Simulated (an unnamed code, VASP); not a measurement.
## TaN in VASP and in the unnamed code

File INCAR:

```
SYSTEM = TaN
PREC = Accurate
ENCUT = 520
EDIFF = 1E-6
ISMEAR = 0
SIGMA = 0.15
LREAL = .FALSE.
LASPH = .TRUE.
NELM = 100
ALGO = Normal
ISIF = 2
LWAVE = .FALSE.
LCHARG = .FALSE.
GGA = PS
NBANDS = 24
```

The input KPOINTS:

```
Automatic mesh
0
G
  15 15 8
  0 0 0
```

File POSCAR:

```
TaN
1.0
    2.7736134188      0.0000000000      0.0000000000
   -1.3868067094      2.4020196810      0.0000000000
    0.0000000000      0.0000000000      5.8600190937
Ta N
2 2
Direct
   -0.0163714235      0.0000000000      0.0000000000
    0.0163714235      0.0000000000      0.5000000000
    0.3333333333      0.6666666667      0.2500000000
    0.6666666667      0.3333333333      0.7500000000
```

Input for the unnamed code:

```yaml
crystal:
  lattice:
    - [2.7736134188, 0.0, 0.0]
    - [-1.3868067094, 2.402019681, 0.0]
    - [0.0, 0.0, 5.8600190937]
  atoms:
    - { symbol: Ta, position: [-0.0163714235, 0.0, 0.0] }
    - { symbol: Ta, position: [0.0163714235, 0.0, 0.5] }
    - { symbol: "N", position: [0.3333333333, 0.6666666667, 0.25] }
    - { symbol: "N", position: [0.6666666667, 0.3333333333, 0.75] }
basis:
  ecutwfc: 520.0
kpoints:
  mp_grid: { grid: [15, 15, 8] }
hamiltonian:
  xc: pbesol
  pseudopotentials: { kind: paw, paw: { folder: soft_1 } }
scf:
  occupations: { method: gaussian, width: 0.15 }
output:
  forces: true
  stress: true
  eigenvalues: true
```

Change from the starting cell: mode 4 frozen in at -0.047 Å, equal normal strain along x and y -0.0400.

Alike in both runs: task single point; functional PBEsol; k mesh 15 × 15 × 8; occupations gaussian, width 0.15 eV; no spin polarisation.

|  | VASP | unnamed code |
| --- | --- | --- |
| version | VASP 6.6.1 | unnamed code |
| potentials or method | VASP PAW PBE potentials, release 64 (Ta_pv, N) | scalar-relativistic, plane waves, PAW |
| plane-wave cutoff (eV) | 520 | 520 |
| valence electrons in the cell | 32 | 36 |

The unnamed code gave:

- gap on the k mesh at the Fermi level (eV): none
- pressure (GPa): 33.4
- traceless stress, the component that is largest in VASP (GPa): -17.09
- rms of the force components (eV/Å): 0.337

Which values does VASP return?

gap on the k mesh at the Fermi level (eV): none; pressure (GPa): 34.9; traceless stress, the component that is largest in VASP (GPa): -16.99; rms of the force components (eV/Å): 0.340.

VASP's potentials were made for PBE, not for PBEsol, and the unnamed code warns of the same on its side. Atom by atom the forces differ by 0.002 eV/Å (rms over components). A gap of «none» marks a metal or a gap that the smearing closes. Both programs put the cell under a high pressure, so it lies far from rest at this level. VASP's potentials hold 32 valence electrons a cell and the unnamed code's 36, so a difference there can come from the potentials and not from the codes.

Neither program's run includes spin-orbit coupling.

Cost of the runs:

|  | VASP | unnamed code |
| --- | --- | --- |
| wall time | not given | 29 s |
| run on | 1 core | 2 threads |
| processor | Intel Xeon Platinum 8488C (Sapphire Rapids) | Arm Neoverse N1 |
| launch command | `mpirun -np 1 vasp_std > vasp.out` | `dft run input.yaml --threads 2 --pin off --max-ram 4096MiB --backend cpu --events-out ev --progress --plain --runs-dir out` |

Each time is that of a single run on a host shared with other jobs, which can slow it. A run may also have computed things that aren't shown. The unnamed code was a development build.
